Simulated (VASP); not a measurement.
The system is Si4C3.

```
CELL_PARAMETERS angstrom
4.77415 0.00000 0.00000
0.00000 4.77415 0.00000
0.00000 0.00000 4.77415
ATOMIC_POSITIONS crystal
Si 0.28429 0.71571 0.28429
Si 0.71571 0.28429 0.28429
Si 0.28429 0.28429 0.71571
Si 0.71571 0.71571 0.71571
C 0.00000 0.00000 0.50000
C 0.50000 0.00000 0.00000
C 0.00000 0.50000 0.00000
```

The cell was generated, and may not be a known phase.

```yaml
Program: VASP 6.6.1
Task: relaxation of cell and atoms
Functional: PBE
Potentials_or_basis: VASP PAW PBE potentials, release 64 (Si, C)
Cutoff: 600 eV
k_mesh: 4 × 4 × 4
Occupations: gaussian, width 0.2 eV
Spin: no spin polarisation
```

At the start: pressure -28.1 GPa; volume 15.54 Å³/atom.

Problem. Where does the relaxation end?

Solution. Over 8 steps the energy falls by 817.0 meV/atom and the volume is 11.83 Å³/atom (-23.9 %); space group P-43m (No. 215, to 0.1 Å) before and after.

Step by step:
| step | energy change (eV) | largest force (eV/Å) | pressure (GPa) | volume (Å³) |
| --- | --- | --- | --- | --- |
| 1 | 0.0000 | 3.6197 | -28.13 | 108.81 |
| 2 | -4.7861 | 0.5733 | 26.06 | 71.24 |
| 3 | -5.1957 | 1.7710 | 5.49 | 77.21 |
| 4 | -5.1935 | 1.6747 | 7.08 | 76.65 |
| 5 | -5.6376 | 0.1325 | 6.61 | 79.12 |
| 6 | -5.6589 | 0.2554 | 6.60 | 79.79 |
| 7 | -5.6680 | 0.2668 | -5.36 | 85.77 |
| 8 | -5.7193 | 0.0287 | -0.02 | 82.82 |

Final structure:
```cif
data_structure
_symmetry_space_group_name_H-M 'P 1'
_symmetry_Int_Tables_number 1
_cell_length_a 4.3590
_cell_length_b 4.3590
_cell_length_c 4.3590
_cell_angle_alpha 90.000
_cell_angle_beta 90.000
_cell_angle_gamma 90.000
_cell_volume 82.82
loop_
_atom_site_label
_atom_site_type_symbol
_atom_site_fract_x
_atom_site_fract_y
_atom_site_fract_z
_atom_site_occupancy
Si1 Si 0.25105 0.74895 0.25105 1
Si2 Si 0.74895 0.25105 0.25105 1
Si3 Si 0.25105 0.25105 0.74895 1
Si4 Si 0.74895 0.74895 0.74895 1
C1 C 0.00000 0.00000 0.50000 1
C2 C 0.50000 0.00000 0.00000 1
C3 C 0.00000 0.50000 0.00000 1
```

Caveat: the volume moved by over 15 % at a fixed basis, so the end points are rough.

Time and hardware: the PBE cell relaxation behind this (7 atoms in its input) took 2.2 min of wall time on one MPI rank of Intel Xeon Platinum 8259CL (Skylake/Cascade Lake). Command: `mpirun -np 1 vasp_std > vasp.out`. The host was shared, so the time is rough.
